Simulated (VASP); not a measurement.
# In (P6_3/mmc) in VASP: a series of runs

In is run at these levels: RPBE; tasks: single point.

Everything below comes from runs of VASP 6.6.1. Logs are shortened: lines on timing, memory, paths and dates and some standing lists are left out, and cuts for length are marked.

## 1. The cell of the first run

Symmetry: P6_3/mmc, No. 194, hexagonal system. Conventional cell: a = 3.448 Å, b = 3.448 Å, c = 11.198 Å, α = 90.00°, β = 90.00°, γ = 120.00°. Within 4.5 Å of In (site symmetry -3m) lie 12 In at 3.43 to 3.45 Å. Within 4.5 Å of In (site symmetry -6m2) lie 12 In at 3.43 to 3.45 Å.

This isn't the form of In at room conditions, which is tetragonal.

## 2. Single point, RPBE

INCAR

```
  PREC = Accurate
  ENCUT = 520
  EDIFF = 1E-6
  ISMEAR = -1
  SIGMA = 0.1
  LREAL = False
  LASPH = True
  NELM = 60
  ALGO = Normal
  ISIF = 2
  LWAVE = False
  LCHARG = False
  GGA = RP
  NBANDS = 34
```

KPOINTS

```
Automatic mesh
0
Gamma
  11 11 3
```

POSCAR

```
In
1.0
    3.4475307014      0.0000000000      0.0000000000
   -1.7237653507      2.9856491677      0.0000000000
    0.0000000000      0.0000000000     11.1976184805
In
4
Direct
    1.0000000000      1.0000000000      1.0000000000
    1.0000000000      1.0000000000      0.5000000000
    0.3333333333      0.6666666667      0.2500000000
    0.6666666667      0.3333333333      0.7500000000
```

Potentials or basis: VASP PAW PBE potentials, release 64 (In_d).

Launch:

```
> cat potpaw_PBE.64/In_d/POTCAR > POTCAR
> mpirun -np 1 vasp_std > vasp.out
```

OUTCAR:

```text
PREC = Accurate
   ENCUT = 520
   EDIFF = 1E-6
   ISMEAR = -1
   LREAL = False
   LASPH = True
   NELM = 60
   ISIF = 2
   GGA = RP

 ion  position               nearest neighbor table
   1  0.000  0.000  0.000-   3 3.43   4 3.43   3 3.43   4 3.43   4 3.43   3 3.43
   2  0.000  0.000  0.500-   3 3.43   4 3.43   3 3.43   4 3.43   4 3.43   3 3.43
   3  0.333  0.667  0.250-   1 3.43   2 3.43   1 3.43   2 3.43   1 3.43   2 3.43
   4  0.667  0.333  0.750-   1 3.43   2 3.43   1 3.43   2 3.43   1 3.43   2 3.43

  LATTYP: Found a hexagonal cell.
 ALAT       =     3.4475307014
 C/A-ratio  =     3.2480112435

  Lattice vectors:

 A1 = (   3.4475307014,   0.0000000000,   0.0000000000)
 A2 = (  -1.7237653507,   2.9856491677,   0.0000000000)
 A3 = (   0.0000000000,   0.0000000000,  11.1976184805)

Analysis of symmetry for initial positions (statically):
=====================================================================
 Subroutine PRICEL returns:
 Original cell was already a primitive cell.

 Routine SETGRP: Setting up the symmetry group for a
 hexagonal supercell.

 Subroutine GETGRP returns: Found 24 space group operations
 (whereof 12 operations were pure point group operations)
 out of a pool of 24 trial point group operations.

The static configuration has the point symmetry D_3d.
 The point group associated with its full space group is D_6h.

Analysis of symmetry for dynamics (positions and initial velocities):
=====================================================================
 Subroutine PRICEL returns:
 Original cell was already a primitive cell.

 Routine SETGRP: Setting up the symmetry group for a
 hexagonal supercell.

 Subroutine GETGRP returns: Found 24 space group operations
 (whereof 12 operations were pure point group operations)
 out of a pool of 24 trial point group operations.

The dynamic configuration has the point symmetry D_3d.
 The point group associated with its full space group is D_6h.

 Subroutine INISYM returns: Found 24 space group operations
 (whereof 12 operations are pure point group operations),
 and found     1 'primitive' translations

----------------------------------------------------------------------------------------

                                     Primitive cell

  volume of cell :     115.2584

  direct lattice vectors                    reciprocal lattice vectors
     3.447530701  0.000000000  0.000000000     0.290062682  0.167467767  0.000000000
[... 90 lines left out ...]
   EDIFF  = 0.1E-05   stopping-criterion for ELM
   LREAL  =      F    real-space projection
   EDIFFG = 0.1E-04   stopping-criterion for IOM
   NSW    =      0    number of steps for IOM
   IBRION =     -1    ionic relax: 0-MD 1-quasi-New 2-CG
   NFREE  =      0    steps in history (QN), initial steepest desc. (CG)
   ISIF   =      2    stress and relaxation
   ISYM   =      2    0-nonsym 1-usesym 2-fastsym
   POTIM  = 0.5000    time-step for ionic-motion
   TEBEG  =    0.0;   TEEND  =   0.0 temperature during run
   PSTRESS=    0.0 pullay stress
   NELECT =      52.0000    total number of electrons
   NUPDOWN=      -1.0000    fix difference up-down
   EMIN   =  10.00;   EMAX   =-10.00  energy-range for DOS
   EFERMI =   0.00;   METHOD = LEGACY
   ISMEAR =    -1;   SIGMA  =   0.10  broadening in eV -4-tet -1-fermi 0-gaus
   EFERMI_NEDOS =   21; number of points for ismear=-14 and -15
   IALGO  =     38    algorithm
   IMIX   =      4    mixing-type and parameters
     AMIX     =   0.40;   BMIX     =  1.00
     AMIX_MAG =   1.60;   BMIX_MAG =  1.00
  volume/ion in A,a.u.               =      28.81       194.45
  Fermi-wavevector in a.u.,A,eV,Ry     =   1.255601  2.372742 21.450055  1.576535
  Thomas-Fermi vector in A             =   2.389350
   LORBIT       =      0    0 simple, 1 ext, 2 COOP (PROOUT), +10 PAW based schemes
   GGA     = RP    functional components
   LHFCALC =     F    Hartree Fock is set to
   AEXX    =    0.0000 exact exchange contribution
   IVDW    =     0    specifies the selected vdW correction
   LEPSILON=     F    determine dielectric tensor
   LRPA    =     F    only Hartree local field effects (RPA)
 non-spin polarized calculation
  energy-cutoff  :      520.00
  volume of cell :      115.26
 maximum number of plane-waves:      3137
 NGX is ok and might be reduce to    28

 number of electron      52.0000021 magnetization

 Free energy of the ion-electron system (eV)
  ---------------------------------------------------
  ext. energy  EPLUGINS =         0.00000000
  ---------------------------------------------------
  free energy    TOTEN  =        -8.83629658 eV

  energy without entropy =       -8.77420552  energy(sigma->0) =       -8.80525105

 E-fermi :   6.6020     XC(G=0):  -9.7050

 val. band max:        6.5435979995   @ k =   0.2727   0.2727   0.0000
 cond. band min:       6.6024151408   @ k =   0.3636   0.0000   0.0000
 fundamental gap:      0.0588171413
 Fermi energy:         6.6020093788

 k-point     1 :       0.0000    0.0000    0.0000
  band No.  band energies     occupation
      1      -8.0345      2.00000
      2      -8.0140      2.00000
      3      -7.9988      2.00000
      4      -7.9979      2.00000
      5      -7.9979      2.00000
      6      -7.9906      2.00000
[... 877 lines left out ...]
     33      12.6381      0.00000
     34      13.2451      0.00000

 [... further k-points ...]

------------------------ aborting loop because EDIFF is reached ----------------------------------------

  FORCE on cell =-STRESS in cart. coord.  units (eV):
  Direction    XX          YY          ZZ          XY          YZ          ZX
  --------------------------------------------------------------------------------------
  -------------------------------------------------------------------------------------
  Total       -0.0040367     -0.0040367     -0.0398346      0.0000000      0.0000000     -0.0000000
  in kB       -0.0561126     -0.0561126     -0.5537301      0.0000000      0.0000000     -0.0000000
  external PRESSURE =      -0.2219851 kB  Pullay stress =       0.0000000 kB

 VOLUME and BASIS-vectors are now :
 -----------------------------------------------------------------------------
  energy-cutoff  :      520.00
  volume of cell :      115.26
      direct lattice vectors                 reciprocal lattice vectors
     3.447530701  0.000000000  0.000000000     0.290062682  0.167467767  0.000000000
    -1.723765351  2.985649168  0.000000000     0.000000000  0.334935535  0.000000000
     0.000000000  0.000000000 11.197618480     0.000000000  0.000000000  0.089304704

 POSITION                                       TOTAL-FORCE (eV/Angst)
 -----------------------------------------------------------------------------------
      0.00000      0.00000      0.00000         0.000000      0.000000      0.000000
      0.00000      0.00000      5.59881         0.000000      0.000000      0.000000
     -0.00000      1.99043      2.79940        -0.000000     -0.000000      0.000000
      1.72377      0.99522      8.39821        -0.000000      0.000000     -0.000000
 -----------------------------------------------------------------------------------
    total drift:                                0.000000     -0.000000      0.000000

  FREE ENERGIE OF THE ION-ELECTRON SYSTEM (eV)
  ---------------------------------------------------
  free  energy   TOTEN  =        -8.8362965809 eV

  energy  without entropy=       -8.7742055221  energy(sigma->0) =       -8.80525105
```

Wall time 58 s (1 thread of Intel Xeon 6975P-C (Granite Rapids), shared host); peak memory 0.28 GiB.

Results:

| Item | Value |
| --- | --- |
| Free energy | -8.8363 eV |
| Pressure | 0.0 GPa |
| Band gap on the k mesh | zero (bands 26 and 27 overlap by 4.37 eV) |

Caveat: the PAW data sets were made with another functional, which shifts forces and pressure a little; spin-orbit coupling is left out, which moves the levels of the heavy elements.

## 3. Single point, RPBE (25.36 Å³/atom)

This run uses another cell than the first one, of 25.36 Å³/atom.

INCAR

```
  ALGO = Normal
  EDIFF = 1E-6
  ENCUT = 520
  GGA = RP
  ISIF = 2
  ISMEAR = -1
  LASPH = T
  LCHARG = F
  LREAL = F
  LWAVE = F
  NBANDS = 34
  NELM = 80
  PREC = Accurate
  SIGMA = 0.1
```

KPOINTS

```
k-points
0
Gamma
  12 12 4
```

POSCAR

```
In
1.0
    3.3037134121      0.0000000000      0.0000000000
   -1.6518567060      2.8610997417      0.0000000000
    0.0000000000      0.0000000000     10.7304983079
In
4
Direct
    1.0000000000      1.0000000000      1.0000000000
    1.0000000000      1.0000000000      0.5000000000
    0.3333333333      0.6666666667      0.2500000000
    0.6666666667      0.3333333333      0.7500000000
```

Potentials or basis: VASP PAW PBE potentials, release 64 (In_d).

Launch:

```
> cat potpaw_PBE.64/In_d/POTCAR > POTCAR
> mpirun -np 1 vasp_std > vasp.out
```

It took 94 s on 1 thread of Intel Xeon 6975P-C (Granite Rapids), shared host; peak memory 0.31 GiB.

The run converged. Its results:

- Free energy: -8.6111 eV
- Pressure: 5.4 GPa
- Band gap on the k mesh: zero (bands 26 and 27 overlap by 4.91 eV)

Stress tensor (GPa, compression positive):
```
5.30 0.00 0.00
0.00 5.30 0.00
0.00 0.00 5.44
```

Levels at points of the mesh, in eV from the Fermi level:
| k point | band 23 | band 24 | band 25 | band 26 | band 27 | band 28 | band 29 | band 30 |
| --- | --- | --- | --- | --- | --- | --- | --- | --- |
| (0.00, 0.00, 0.00) | -8.31 | -4.25 | -3.51 | 3.30 | 3.31 | 8.56 | 8.56 | 9.45 |
| (0.50, 0.00, 0.00) | -3.50 | -3.18 | -3.01 | -2.94 | 0.43 | 0.47 | 1.37 | 2.33 |
| (0.00, 0.00, 0.50) | -6.49 | -6.49 | -0.58 | -0.58 | 7.67 | 7.67 | 8.83 | 8.83 |
| (0.50, 0.00, 0.50) | -4.02 | -4.02 | -1.62 | -1.62 | -1.18 | -1.18 | 3.61 | 3.61 |

Caveat: the cell stands under pressure; the PAW data sets were made with another functional, which shifts forces and pressure a little; spin-orbit coupling is left out, which moves the levels of the heavy elements.

## 4. Single point, RPBE (26.51 Å³/atom)

This run uses another cell than the first one, of 26.51 Å³/atom.

INCAR

```
SYSTEM = In
PREC = Accurate
ENCUT = 520
EDIFF = 1E-7
ISMEAR = -1
SIGMA = 0.1
LREAL = .False.
LASPH = .True.
NELM = 60
ALGO = Normal
ISIF = 2
LWAVE = .False.
LCHARG = .True.
GGA = RP
LELF = .True.
LVHAR = .True.
NBANDS = 34
```

KPOINTS

```
Automatic mesh
0
Gamma
  12 12 4
  0 0 0
```

POSCAR

```
In
1.0
    3.3530298382      0.0000000000      0.0000000000
   -1.6765149191      2.9038090195      0.0000000000
    0.0000000000      0.0000000000     10.8906786144
In
4
Direct
    1.0000000000      1.0000000000      1.0000000000
    1.0000000000      1.0000000000      0.5000000000
    0.3333333333      0.6666666667      0.2500000000
    0.6666666667      0.3333333333      0.7500000000
```

Potentials or basis: VASP PAW PBE potentials, release 64 (In_d).

Launch:

```
> cat potpaw_PBE.64/In_d/POTCAR > POTCAR
> mpirun -np 1 vasp_std > vasp.out
```

OUTCAR:

```text
SYSTEM = In
   PREC = Accurate
   ENCUT = 520
   EDIFF = 1E-7
   ISMEAR = -1
   LREAL = .False.
   LASPH = .True.
   NELM = 60
   ISIF = 2
   GGA = RP

 ion  position               nearest neighbor table
   1  0.000  0.000  0.000-   3 3.34   4 3.34   3 3.34   4 3.34   4 3.34   3 3.34
   2  0.000  0.000  0.500-   3 3.34   4 3.34   3 3.34   4 3.34   4 3.34   3 3.34
   3  0.333  0.667  0.250-   1 3.34   2 3.34   1 3.34   2 3.34   1 3.34   2 3.34
   4  0.667  0.333  0.750-   1 3.34   2 3.34   1 3.34   2 3.34   1 3.34   2 3.34

  LATTYP: Found a hexagonal cell.
 ALAT       =     3.3530298382
 C/A-ratio  =     3.2480112435
[... 1088 lines left out ...]
  --------------------------------------------------------------------------------------
  -------------------------------------------------------------------------------------
  Total        2.0284459      2.0284459      2.1022284     -0.0000000      0.0000000     -0.0000000
  in kB       30.6488090     30.6488090     31.7636263     -0.0000000      0.0000000     -0.0000000
  external PRESSURE =      31.0204147 kB  Pullay stress =       0.0000000 kB

 VOLUME and BASIS-vectors are now :
 -----------------------------------------------------------------------------
  energy-cutoff  :      520.00
  volume of cell :      106.04
      direct lattice vectors                 reciprocal lattice vectors
     3.353029838  0.000000000  0.000000000     0.298237728  0.172187632  0.000000000
    -1.676514919  2.903809020  0.000000000     0.000000000  0.344375265  0.000000000
     0.000000000  0.000000000 10.890678614     0.000000000  0.000000000  0.091821643

 POSITION                                       TOTAL-FORCE (eV/Angst)
 -----------------------------------------------------------------------------------
      0.00000      0.00000      0.00000        -0.000000      0.000000      0.000000
      0.00000      0.00000      5.44534        -0.000000      0.000000      0.000000
     -0.00000      1.93587      2.72267         0.000000      0.000000     -0.000000
      1.67651      0.96794      8.16801        -0.000000     -0.000000      0.000000
 -----------------------------------------------------------------------------------
    total drift:                                0.000000     -0.000000      0.000000

  FREE ENERGIE OF THE ION-ELECTRON SYSTEM (eV)
  ---------------------------------------------------
  free  energy   TOTEN  =        -8.7330966765 eV

  energy  without entropy=       -8.6779969176  energy(sigma->0) =       -8.70554680
```

Run time: 1.9 min. Hardware: 1 thread of Intel Xeon 6975P-C (Granite Rapids), shared host; peak memory 0.33 GiB.

What came out:

```
Free energy            : -8.7331 eV
Pressure               : 3.1 GPa
Band gap on the k mesh : zero (bands 26 and 27 overlap by 4.76 eV)
```

Stress tensor (GPa, compression positive):
```
3.06 0.00 0.00
0.00 3.06 0.00
0.00 0.00 3.18
```

Levels at points of the mesh, in eV from the Fermi level:
```
           k point  band 24  band 25  band 26  band 27  band 28  band 29
(0.00, 0.00, 0.00)    -4.22    -3.31     3.19     3.20     8.26     8.26
(0.50, 0.00, 0.00)    -3.01    -2.98    -2.76     0.33     0.43     1.38
(0.00, 0.00, 0.50)    -6.29    -0.56    -0.56     7.42     7.42     8.52
(0.50, 0.00, 0.50)    -3.87    -1.56    -1.56    -1.16    -1.16     3.51
```

Caveat: the cell stands under pressure; the PAW data sets were made with another functional, which shifts forces and pressure a little; spin-orbit coupling is left out, which moves the levels of the heavy elements.

## 5. Single point, RPBE (27.66 Å³/atom)

This run uses another cell than the first one, of 27.66 Å³/atom.

INCAR

```
SYSTEM = In
PREC = Accurate
ENCUT = 520
EDIFF = 1E-7
ISMEAR = -1
SIGMA = 0.1
LREAL = .FALSE.
LASPH = .TRUE.
NELM = 60
ALGO = Normal
ISIF = 2
LWAVE = .FALSE.
LCHARG = .FALSE.
GGA = RP
NBANDS = 34
```

KPOINTS

```
regular mesh
0
G
  12 12 4
  0 0 0
```

POSCAR

```
In
1.0
    3.4009367369      0.0000000000      0.0000000000
   -1.7004683684      2.9452976109      0.0000000000
    0.0000000000      0.0000000000     11.0462807602
In
4
Direct
    1.0000000000      1.0000000000      1.0000000000
    1.0000000000      1.0000000000      0.5000000000
    0.3333333333      0.6666666667      0.2500000000
    0.6666666667      0.3333333333      0.7500000000
```

Launch:

```
> cat potpaw_PBE.64/In_d/POTCAR > POTCAR
> mpirun -np 1 vasp_std > vasp.out
```

Wall time 1.8 min (1 thread of Intel Xeon 6975P-C (Granite Rapids), shared host); peak memory 0.32 GiB.

The run converged. Its results:

```yaml
Free_energy: -8.7979 eV
Pressure: 1.4 GPa
Band_gap_on_the_k_mesh: zero (bands 26 and 27 overlap by 4.60 eV)
```

Stress tensor (GPa, compression positive):
```
1.33 0.00 0.00
0.00 1.33 0.00
0.00 0.00 1.40
```

Levels at points of the mesh, in eV from the Fermi level:
```tsv
k point	band 23	band 24	band 25	band 26	band 27	band 28	band 29	band 30
(0.00, 0.00, 0.00)	-7.80	-4.20	-3.13	3.08	3.09	7.98	7.98	8.79
(0.50, 0.00, 0.00)	-3.50	-2.96	-2.85	-2.60	0.24	0.40	1.39	2.27
(0.00, 0.00, 0.50)	-6.12	-6.12	-0.54	-0.54	7.18	7.18	8.22	8.22
(0.50, 0.00, 0.50)	-3.76	-3.76	-1.52	-1.52	-1.13	-1.13	3.40	3.40
```

Caveat: the PAW data sets were made with another functional, which shifts forces and pressure a little; spin-orbit coupling is left out, which moves the levels of the heavy elements.

## 6. Single point, RPBE (28.81 Å³/atom)

INCAR

```
PREC     = Accurate       # precision mode
ENCUT    = 520            # plane-wave cutoff, eV
EDIFF    = 1E-6           # SCF threshold, eV
ISMEAR   = -1             # smearing method
SIGMA    = 0.1            # smearing width, eV
LREAL    = F              # projectors in reciprocal space
LASPH    = T              # aspherical terms in the spheres
NELM     = 60             # most SCF steps
ALGO     = Normal         # electronic algorithm
ISIF     = 2              # what is computed and relaxed
LWAVE    = F              # write WAVECAR
LCHARG   = F              # write CHGCAR
GGA      = RP             # functional
NBANDS   = 34             # bands
```

KPOINTS

```
Automatic mesh
0
Gamma
  12 12 4
```

POSCAR

```
In
1.0
    3.4475307014      0.0000000000      0.0000000000
   -1.7237653507      2.9856491677      0.0000000000
    0.0000000000      0.0000000000     11.1976184805
In
4
Direct
    1.0000000000      1.0000000000      1.0000000000
    1.0000000000      1.0000000000      0.5000000000
    0.3333333333      0.6666666667      0.2500000000
    0.6666666667      0.3333333333      0.7500000000
```

Potentials or basis: VASP PAW PBE potentials, release 64 (In_d).

Launch:

```
> cat potpaw_PBE.64/In_d/POTCAR > POTCAR
> mpirun -np 1 vasp_std > vasp.out
```

Wall time 1.7 min (1 thread of Intel Xeon 6975P-C (Granite Rapids), shared host); peak memory 0.32 GiB.

The run converged. Its results:

| Property | Result |
| --- | --- |
| Free energy | -8.8181 eV |
| Pressure | 0.0 GPa |
| Band gap on the k mesh | zero (bands 26 and 27 overlap by 4.43 eV) |

Levels at points of the mesh, in eV from the Fermi level:
```csv
k point,band 24,band 25,band 26,band 27,band 28,band 29
"(0.00, 0.00, 0.00)",-4.17,-2.96,2.98,2.99,7.71,7.71
"(0.50, 0.00, 0.00)",-2.95,-2.70,-2.45,0.16,0.37,1.39
"(0.00, 0.00, 0.50)",-5.97,-0.53,-0.53,6.95,6.95,7.94
"(0.50, 0.00, 0.50)",-3.66,-1.49,-1.49,-1.09,-1.09,3.30
```

Caveat: the PAW data sets were made with another functional, which shifts forces and pressure a little; spin-orbit coupling is left out, which moves the levels of the heavy elements.

## 7. Summary

```tsv
cell	k mesh	gap on the mesh (eV)	pressure (GPa)
a = 3.448, b = 3.448, c = 11.198 Å, angles 90.0, 90.0, 120.0°, 4 atoms	11 × 11 × 3	none	0.0
a = 3.304, b = 3.304, c = 10.730 Å, angles 90.0, 90.0, 120.0°, 4 atoms	12 × 12 × 4	none	5.4
a = 3.353, b = 3.353, c = 10.891 Å, angles 90.0, 90.0, 120.0°, 4 atoms	12 × 12 × 4	none	3.1
a = 3.401, b = 3.401, c = 11.046 Å, angles 90.0, 90.0, 120.0°, 4 atoms	12 × 12 × 4	none	1.4
a = 3.448, b = 3.448, c = 11.198 Å, angles 90.0, 90.0, 120.0°, 4 atoms	12 × 12 × 4	none	0.0
```

Alike in all rows: task single point; level RPBE; potentials or basis VASP PAW PBE potentials, release 64 (In_d); no spin polarisation; cutoff (eV) 520; smearing fermi-dirac 0.1 eV.

Caveats: the PAW data sets were made with another functional, which shifts forces and pressure a little; spin-orbit coupling is left out, which moves the levels of the heavy elements; the cell stands under pressure (at least some runs).

Total energies depend on the potentials used, so only differences within one code and one set of settings carry meaning.

The gap in the log of VASP goes by the Fermi energy; the results here count the filled bands.